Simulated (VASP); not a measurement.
# GaSn4S3 (R-3m) in VASP: single point with PBE

Aim: the single point of GaSn4S3 with PBE.

All numbers are computed with VASP 6.6.1; they aren't measurements. Logs are shortened: lines on timing, memory, paths and dates and some standing lists are left out, and cuts for length are marked.

## 1. The cell of the first run

It takes space group R-3m (No. 166, trigonal). Conventional cell: a = 8.095 Å, b = 8.095 Å, c = 10.063 Å, α = 90.00°, β = 90.00°, γ = 120.00°. Ga (site symmetry -3m) has 6 Sn at 2.88 Å within 3.8 Å. Sn (site symmetry 2/m) has 4 S at 2.88 Å and 2 Ga at 2.88 Å within 3.8 Å. Sn (site symmetry -3m) has 6 S at 2.88 Å within 3.8 Å. Within 3.8 Å of S (site symmetry 2/m) lie 6 Sn at 2.88 Å.

The cell was generated, and may not be a known phase.

## 2. Single point, PBE

INCAR

```
PREC = Accurate
ENCUT = 500
EDIFF = 1E-6
ISMEAR = 0
SIGMA = 0.2
LREAL = F
LASPH = T
NELM = 120
ALGO = Normal
ISIF = 2
LWAVE = F
LCHARG = F
GGA = PE
NBANDS = 54
GGA_COMPAT = F
```

KPOINTS

```
regular mesh
0
Gamma
  3 3 3
```

POSCAR

```
GaSn4S3
1.0
    4.0473998975      2.3367674214      3.3544963144
   -4.0473998975      2.3367674214      3.3544963144
    0.0000000000     -4.6735348396      3.3544963167
Ga Sn S
1 4 3
Direct
    0.0000000000      0.0000000000      0.0000000000
    0.0000000000      0.0000000000      0.5000000000
    0.5000000000      0.0000000000      0.0000000000
    0.0000000000      0.5000000000      0.0000000000
    0.5000000000      0.5000000000      0.5000000000
    0.5000000000      0.5000000000      0.0000000000
    0.0000000000      0.5000000000      0.5000000000
    0.5000000000      0.0000000000      0.5000000000
```

Potentials or basis: VASP PAW PBE potentials, release 64 (Ga_d, Sn_d, S).

Started as:

```console
$ cat potpaw_PBE.64/Ga_d/POTCAR potpaw_PBE.64/Sn_d/POTCAR potpaw_PBE.64/S/POTCAR > POTCAR
$ mpirun -np 1 vasp_std > vasp.out
```

OUTCAR:

```text
PREC = Accurate
   ENCUT = 500
   EDIFF = 1E-6
   ISMEAR = 0
   LREAL = F
   LASPH = T
   NELM = 120
   ISIF = 2
   GGA = PE

 ion  position               nearest neighbor table
   1  0.000  0.000  0.000-   3 2.88   4 2.88   4 2.88   3 2.88   2 2.88   2 2.88
   2  0.000  0.000  0.500-   7 2.88   8 2.88   7 2.88   8 2.88   1 2.88   1 2.88
   3  0.500  0.000  0.000-   1 2.88   6 2.88   6 2.88   1 2.88   8 2.88   8 2.88
   4  0.000  0.500  0.000-   1 2.88   6 2.88   1 2.88   6 2.88   7 2.88   7 2.88
   5  0.500  0.500  0.500-   7 2.88   8 2.88   8 2.88   7 2.88   6 2.88   6 2.88
   6  0.500  0.500  0.000-   3 2.88   4 2.88   3 2.88   4 2.88   5 2.88   5 2.88
   7  0.000  0.500  0.500-   2 2.88   5 2.88   2 2.88   5 2.88   4 2.88   4 2.88
   8  0.500  0.000  0.500-   2 2.88   5 2.88   5 2.88   2 2.88   3 2.88   3 2.88

  LATTYP: Found a trigonal (rhomboedric) cell.
 ALAT       =     5.7527883183
 COS(alpha) =     0.0100222345

  Lattice vectors:

 A1 = (   4.0473998975,   2.3367674214,   3.3544963144)
 A2 = (  -4.0473998975,   2.3367674214,   3.3544963144)
 A3 = (   0.0000000000,  -4.6735348396,   3.3544963167)

Analysis of symmetry for initial positions (statically):
=====================================================================
 Subroutine PRICEL returns:
 Original cell was already a primitive cell.

 Routine SETGRP: Setting up the symmetry group for a
 trigonal (rhombohedral) supercell.

 Subroutine GETGRP returns: Found 12 space group operations
 (whereof 12 operations were pure point group operations)
 out of a pool of 12 trial point group operations.

The static configuration has the point symmetry D_3d.

Analysis of symmetry for dynamics (positions and initial velocities):
=====================================================================
 Subroutine PRICEL returns:
 Original cell was already a primitive cell.

 Routine SETGRP: Setting up the symmetry group for a
 trigonal (rhombohedral) supercell.

 Subroutine GETGRP returns: Found 12 space group operations
 (whereof 12 operations were pure point group operations)
 out of a pool of 12 trial point group operations.

The dynamic configuration has the point symmetry D_3d.

 Subroutine INISYM returns: Found 12 space group operations
 (whereof 12 operations are pure point group operations),
 and found     1 'primitive' translations

----------------------------------------------------------------------------------------

                                     Primitive cell

  volume of cell :     190.3576

  direct lattice vectors                    reciprocal lattice vectors
     4.047399898  2.336767421  3.354496314     0.123536100  0.071323601  0.099369116
    -4.047399898  2.336767421  3.354496314    -0.123536100  0.071323601  0.099369116
     0.000000000 -4.673534840  3.354496317     0.000000000 -0.142647202  0.099369116

  length of vectors
     5.752788318  5.752788318  5.752788318     0.173846039  0.173846039  0.173846039

  position of ions in fractional coordinates (direct lattice)
     0.000000000  0.000000000  0.000000000
     0.000000000  0.000000000  0.500000000
     0.500000000  0.000000000  0.000000000
     0.000000000  0.500000000  0.000000000
     0.500000000  0.500000000  0.500000000
     0.500000000  0.500000000  0.000000000
     0.000000000  0.500000000  0.500000000
     0.500000000  0.000000000  0.500000000

  ion indices of the primitive-cell ions
   primitive index   ion index
                 1           1
                 2           2
                 3           3
                 4           4
                 5           5
                 6           6
                 7           7
                 8           8

----------------------------------------------------------------------------------------

 KPOINTS: regular mesh

Automatic generation of k-mesh.
 Grid dimensions read from file:
 generate k-points for:    3    3    3

 Generating k-lattice:

  Cartesian coordinates                     Fractional coordinates (reciprocal lattice)
     0.041178700  0.023774534  0.033123039     0.333333333 -0.000000000  0.000000000
    -0.041178700  0.023774534  0.033123039    -0.000000000  0.333333333  0.000000000
     0.000000000 -0.047549067  0.033123039    -0.000000000 -0.000000000  0.333333333

  Length of vectors
     0.057948680  0.057948680  0.057948680

  Shift w.r.t. Gamma in fractional coordinates (k-lattice)
     0.000000000  0.000000000  0.000000000

 Subroutine IBZKPT returns following result:
 ===========================================

 Found      6 irreducible k-points:

 Following reciprocal coordinates:
            Coordinates               Weight
  0.000000  0.000000  0.000000      1.000000
  0.333333  0.000000 -0.000000      6.000000
  0.333333  0.333333 -0.000000      6.000000
 -0.333333  0.333333  0.000000      6.000000
  0.333333  0.333333  0.333333      2.000000
 -0.333333  0.333333  0.333333      6.000000
   k-points           NKPTS =      6   k-points in BZ     NKDIM =      6   number of bands    NBANDS=     54
   number of dos      NEDOS =    301   number of ions     NIONS =      8
   total plane-waves  NPLWV =  74088
   dimension x,y,z NGX =    42 NGY =   42 NGZ =   42
   dimension x,y,z NGXF=    84 NGYF=   84 NGZF=   84
   ions per type =               1   4   3
   NGX,Y,Z   is equivalent  to a cutoff of  12.14, 12.14, 12.14 a.u.
   NGXF,Y,Z  is equivalent  to a cutoff of  24.27, 24.27, 24.27 a.u.
 SYSTEM =  unknown system
   PREC   = accura    normal or accurate (medium, high low for compatibility)
   ISTART =      0    job   : 0-new  1-cont  2-samecut
   ICHARG =      2    charge: 1-file 2-atom 10-const
   ISPIN  =      1    spin polarized calculation?
   LNONCOLLINEAR =      F non collinear calculations
   LSORBIT =      F    spin-orbit coupling
   LASPH  =      T    aspherical Exc in radial PAW
   ENCUT  =  500.0 eV  36.75 Ry    6.06 a.u.  10.49 10.49 10.49*2*pi/ulx,y,z
   NELM   =    120;   NELMIN=  2; NELMDL= -5     # of ELM steps
   EDIFF  = 0.1E-05   stopping-criterion for ELM
   LREAL  =      F    real-space projection
   EDIFFG = 0.1E-04   stopping-criterion for IOM
   NSW    =      0    number of steps for IOM
   IBRION =     -1    ionic relax: 0-MD 1-quasi-New 2-CG
   NFREE  =      0    steps in history (QN), initial steepest desc. (CG)
   ISIF   =      2    stress and relaxation
   ISYM   =      2    0-nonsym 1-usesym 2-fastsym
   POTIM  = 0.5000    time-step for ionic-motion
   TEBEG  =    0.0;   TEEND  =   0.0 temperature during run
   PSTRESS=    0.0 pullay stress
   NELECT =      87.0000    total number of electrons
   NUPDOWN=      -1.0000    fix difference up-down
   EMIN   =  10.00;   EMAX   =-10.00  energy-range for DOS
   EFERMI =   0.00;   METHOD = LEGACY
   ISMEAR =     0;   SIGMA  =   0.20  broadening in eV -4-tet -1-fermi 0-gaus
   EFERMI_NEDOS =   21; number of points for ismear=-14 and -15
   IALGO  =     38    algorithm
   IMIX   =      4    mixing-type and parameters
     AMIX     =   0.40;   BMIX     =  1.00
     AMIX_MAG =   1.60;   BMIX_MAG =  1.00
  volume/ion in A,a.u.               =      23.79       160.57
  Fermi-wavevector in a.u.,A,eV,Ry     =   1.261027  2.382996 21.635850  1.590190
  Thomas-Fermi vector in A             =   2.394507
   LORBIT       =      0    0 simple, 1 ext, 2 COOP (PROOUT), +10 PAW based schemes
   GGA     = PE    functional components
   LHFCALC =     F    Hartree Fock is set to
   AEXX    =    0.0000 exact exchange contribution
   IVDW    =     0    specifies the selected vdW correction
   LEPSILON=     F    determine dielectric tensor
   LRPA    =     F    only Hartree local field effects (RPA)
 non-spin polarized calculation
 Gauss-broadening in eV      SIGMA  =   0.20
  energy-cutoff  :      500.00
  volume of cell :      190.36
 maximum number of plane-waves:      4851
 NGX is ok and might be reduce to    42

 number of electron      86.9999968 magnetization

 Free energy of the ion-electron system (eV)
  ---------------------------------------------------
  ext. energy  EPLUGINS =         0.00000000
  ---------------------------------------------------
  free energy    TOTEN  =       -33.22103213 eV

  energy without entropy =      -33.14550356  energy(sigma->0) =      -33.18326785

 E-fermi :   7.1260     XC(G=0): -10.0618

 val. band max:        7.0444406237   @ k =   0.3333   0.3333   0.3333
 cond. band min:       7.2983730590   @ k =   0.3333   0.3333  -0.0000
 fundamental gap:      0.2539324352
 Fermi energy:         7.1259703947

 k-point     1 :       0.0000    0.0000    0.0000
  band No.  band energies     occupation
      1     -14.9185      2.00000
      2     -14.9185      2.00000
      3     -14.8969      2.00000
      4     -14.8969      2.00000
      5     -14.8954      2.00000
      6     -14.8496      2.00000
[... 46 lines left out ...]
     53      12.3117      0.00000
     54      12.3715      0.00000

 k-point     2 :       0.3333    0.0000   -0.0000
  band No.  band energies     occupation
      1     -14.9151      2.00000
      2     -14.9089      2.00000
      3     -14.8964      2.00000
      4     -14.8938      2.00000
      5     -14.8925      2.00000
      6     -14.8535      2.00000
[... 46 lines left out ...]
     53      11.5294      0.00000
     54      11.5927      0.00000

 k-point     3 :       0.3333    0.3333   -0.0000
  band No.  band energies     occupation
      1     -14.9104      2.00000
      2     -14.9056      2.00000
      3     -14.8937      2.00000
      4     -14.8935      2.00000
      5     -14.8919      2.00000
      6     -14.8482      2.00000
[... 46 lines left out ...]
     53      10.7492      0.00000
     54      11.2213      0.00000

 k-point     4 :      -0.3333    0.3333    0.0000
  band No.  band energies     occupation
      1     -14.9103      2.00000
      2     -14.9054      2.00000
      3     -14.8937      2.00000
      4     -14.8935      2.00000
      5     -14.8919      2.00000
      6     -14.8487      2.00000
[... 46 lines left out ...]
     53      10.7499      0.00000
     54      11.2315      0.00000

 k-point     5 :       0.3333    0.3333    0.3333
  band No.  band energies     occupation
      1     -14.9063      2.00000
      2     -14.9063      2.00000
      3     -14.8934      2.00000
      4     -14.8934      2.00000
      5     -14.8918      2.00000
      6     -14.8447      2.00000
[... 46 lines left out ...]
     53       9.5453      0.00000
     54      10.2333      0.00000

 k-point     6 :      -0.3333    0.3333    0.3333
  band No.  band energies     occupation
      1     -14.9060      2.00000
      2     -14.9059      2.00000
      3     -14.8934      2.00000
      4     -14.8934      2.00000
      5     -14.8917      2.00000
      6     -14.8448      2.00000
[... 46 lines left out ...]
     53       9.5918      0.00000
     54      10.2740      0.00000

------------------------ aborting loop because EDIFF is reached ----------------------------------------

  FORCE on cell =-STRESS in cart. coord.  units (eV):
  Direction    XX          YY          ZZ          XY          YZ          ZX
  --------------------------------------------------------------------------------------
  -------------------------------------------------------------------------------------
  Total        0.8183193      0.8183193      0.0012154     -0.0000000     -0.0000000      0.0000000
  in kB        6.8875249      6.8875249      0.0102293     -0.0000000     -0.0000000      0.0000000
  external PRESSURE =       4.5950930 kB  Pullay stress =       0.0000000 kB

 VOLUME and BASIS-vectors are now :
 -----------------------------------------------------------------------------
  energy-cutoff  :      500.00
  volume of cell :      190.36
      direct lattice vectors                 reciprocal lattice vectors
     4.047399898  2.336767421  3.354496314     0.123536100  0.071323601  0.099369116
    -4.047399898  2.336767421  3.354496314    -0.123536100  0.071323601  0.099369116
     0.000000000 -4.673534840  3.354496317     0.000000000 -0.142647202  0.099369116

 POSITION                                       TOTAL-FORCE (eV/Angst)
 -----------------------------------------------------------------------------------
      0.00000      0.00000      0.00000         0.000000      0.000000     -0.000000
      0.00000     -2.33677      1.67725        -0.000000     -0.000000      0.000000
      2.02370      1.16838      1.67725         0.000000      0.000000      0.000000
     -2.02370      1.16838      1.67725         0.000000      0.000000     -0.000000
      0.00000      0.00000      5.03174        -0.000000     -0.000000     -0.000000
      0.00000      2.33677      3.35450         0.000000      0.000000     -0.000000
     -2.02370     -1.16838      3.35450        -0.000000      0.000000     -0.000000
      2.02370     -1.16838      3.35450         0.000000     -0.000000     -0.000000
 -----------------------------------------------------------------------------------
    total drift:                               -0.000000      0.000000     -0.000000

  FREE ENERGIE OF THE ION-ELECTRON SYSTEM (eV)
  ---------------------------------------------------
  free  energy   TOTEN  =       -33.2210321326 eV

  energy  without entropy=      -33.1455035618  energy(sigma->0) =      -33.18326785
```

Wall time 66 s (1 thread of Intel Xeon 8481C, shared host); peak memory 0.27 GiB.

Results:

```yaml
Free_energy: -33.2210 eV
Pressure: 0.5 GPa
Band_gap_on_the_k_mesh: zero (an odd number of electrons rules out a gap without spin polarisation)
```

Stress tensor (GPa, compression positive):
```
0.69 0.00 0.00
0.00 0.69 0.00
0.00 0.00 0.00
```

Levels at points of the mesh, in eV from the Fermi level:
```tsv
k point	band 40	band 41	band 42	band 43	band 44	band 45	band 46	band 47	band 48	band 49
(0.00, 0.00, 0.00)	-3.80	-3.80	-1.77	-1.43	-1.27	-1.27	2.70	2.70	2.70	4.62
```

Caveat: the k points lie up to 0.36 Å⁻¹ apart, too coarse for converged energies and pressures of a metal; spin-orbit coupling is left out, which moves the levels of the heavy elements.

The gap in the log of VASP goes by the Fermi energy; the results here count the filled bands.